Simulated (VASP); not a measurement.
Runs of VASP 6.6.1 on SnTe. The structure is that of space group Fm-3m (No. 225), or close to it. The cells are those of the table. 

```tsv
task	cell	k mesh	smearing	gap on the mesh (eV)	pressure (GPa)	relaxed volume (Å³/atom)
single point	a = 4.461 Å, angles 60.0°, 2 atoms	12 × 12 × 12	gaussian 0.1 eV	0.08	-0.1	-
single point	a = 4.505 Å, angles 60.0°, 2 atoms	6 × 6 × 6	gaussian 0.1 eV	(a)	-1.3	-
relaxation of cell and atoms	relaxed from a = 4.461 Å, angles 60.0°, 2 atoms	10 × 10 × 10	gaussian 0.01 eV	0.09	0.0	31.37
relaxation of cell and atoms	relaxed from a = 4.505 Å, angles 60.0°, 2 atoms	12 × 12 × 12	gaussian 0.1 eV	0.09	0.0	31.38
single point	a = 4.461 Å, angles 60.0°, 2 atoms	10 × 10 × 10	gaussian 0.01 eV	0.08	-0.1	-
```

Alike in all rows: level PBE+D3(BJ); potentials or basis VASP PAW PBE potentials, release 64 (Sn_d, Te); no spin polarisation; cutoff (eV) 500.

Question: Estimate the missing entries.

Answer: (a) none.

Caveats: semilocal functionals underestimate gaps, and a narrow one can read as zero; spin-orbit coupling is left out, which moves the levels of the heavy elements.

A k mesh can miss the band edges, and the runs leave out spin-orbit coupling on Sn, Te.

Wall times with 2 atoms in the input: PBE+D3(BJ) single point (3 runs), 28 to 64 s each; PBE+D3(BJ) cell relaxation (2 runs), 45 s to 2.6 min each. They ran on one MPI rank of Intel Xeon (Emerald Rapids) or Intel Xeon 8481C. Launch command: `mpirun -np 1 vasp_std > vasp.out`. Each time covers all that its run computed. The hosts were shared, so the times are rough.
